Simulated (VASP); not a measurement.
A run of VASP 6.6.1 is set up as follows.

INCAR

```
PREC = Accurate
ENCUT = 520
EDIFF = 1E-6
ISMEAR = 0
SIGMA = 0.1
LREAL = False
LASPH = True
NELM = 150
ALGO = Normal
ISIF = 2
LWAVE = False
LCHARG = True
ISPIN = 2
MAGMOM = 0 0.12
LORBIT = 11
LMAXMIX = 4
GGA = PE
LELF = True
LVHAR = True
NBANDS = 22
```

File KPOINTS:

```
regular mesh
0
Gamma
  20 20 20
```

Contents of POSCAR:

```
GaCo
1.0
    2.9380949843      0.0000000000      0.0000000000
    0.0000000000      2.9380949843      0.0000000000
    0.0000000000      0.0000000000      2.9380949843
Ga Co
1 1
Direct
    0.5000000000      0.5000000000      0.5000000000
    0.0000000000      0.0000000000      0.0000000000
```

Potentials or basis: VASP PAW PBE potentials, release 64 (Ga_d, Co).

Command:

```bash
$ cat potpaw_PBE.64/Ga_d/POTCAR potpaw_PBE.64/Co/POTCAR > POTCAR
$ mpirun -np 1 vasp_std > vasp.out
```

(1) Estimate the net moment.

(2) Estimate the pressure.

(3) Predict the site moments.

Results:

(1) 0.16 μB per cell.

(2) -8.6 GPa.

(3) Ga -0.01; Co +0.18 μB.

Caveat: the cell stands under tension.

Cost: the PBE single point behind this (2 atoms in its input) took 5.6 min (wall time) on one MPI rank of Intel Xeon Platinum 8259CL (Skylake/Cascade Lake). The host was shared, so the time is rough.
